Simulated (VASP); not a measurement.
SiO2: vibrations by perturbation theory with PBEsol

SiO2:

```
Si O
1.0
     2.82051    0.00000    0.00000
     0.00000    2.82051    0.00000
     0.00000    0.00000    8.64588
Si O
2 4
Direct
  0.00000 0.00000 0.00000
  0.50000 0.50000 0.50000
  0.00000 0.50000 0.40119
  0.00000 0.50000 0.90119
  0.50000 0.00000 0.59881
  0.50000 0.00000 0.09881
```

```json
{
  "Program": "VASP 6.6.1",
  "Task": "vibrations by perturbation theory",
  "Functional": "PBEsol",
  "Potentials or basis": "VASP PAW PBE potentials, release 64 (Si, O)",
  "Cutoff": "520 eV",
  "k mesh": "8 × 8 × 2",
  "Occupations": "gaussian, width 0.01 eV",
  "Spin": "no spin polarisation",
  "Dipole correction": "no",
  "Further INCAR settings": "ALGO = Normal; EDIFF = 1e-08; IBRION = 8; NSW = 1"
}
```

```yaml
Electronic_dielectric_tensor_diagonal: 2.87, 2.87, 2.34
Born_charges_mean_of_the_diagonal: Si +3.10; O -1.55 e
Highest_phonon_frequency_at_Γ_LO-TO_splitting_left_out: 921 cm⁻¹
```

Phonon frequencies in cm⁻¹ (negative: imaginary):
```tsv
q point	frequencies
(0.000, 0.000, 0.000)	0 0 0 44 51 51 376 376 379 379 603 604 828 913 919 919 921 921
```

Electronic dielectric tensor:
```
2.87 0.00 0.00
0.00 2.87 0.00
0.00 0.00 2.34
```

Born effective charge tensors (e):
atom 1, Si
```
3.68 0.00 0.00
0.00 3.68 0.00
0.00 0.00 1.93
```
atom 2, Si
```
3.68 0.00 0.00
0.00 3.68 0.00
0.00 0.00 1.93
```
atom 3, O
```
-2.38  0.00  0.00
 0.00 -1.30  0.00
 0.00  0.00 -0.96
```
atom 4, O
```
-1.30  0.00  0.00
 0.00 -2.38  0.00
 0.00  0.00 -0.96
```
atom 5, O
```
-1.30  0.00  0.00
 0.00 -2.38  0.00
 0.00  0.00 -0.96
```
atom 6, O
```
-2.38  0.00  0.00
 0.00 -1.30  0.00
 0.00  0.00 -0.96
```

Wall time 15 min on 1 thread of Intel(R) Xeon(R) Platinum 8375C CPU @ 2.90GHz (Ice Lake) (shared host), peak memory 0.34 GiB.

Caveat: the k points lie up to 0.36 Å⁻¹ apart.
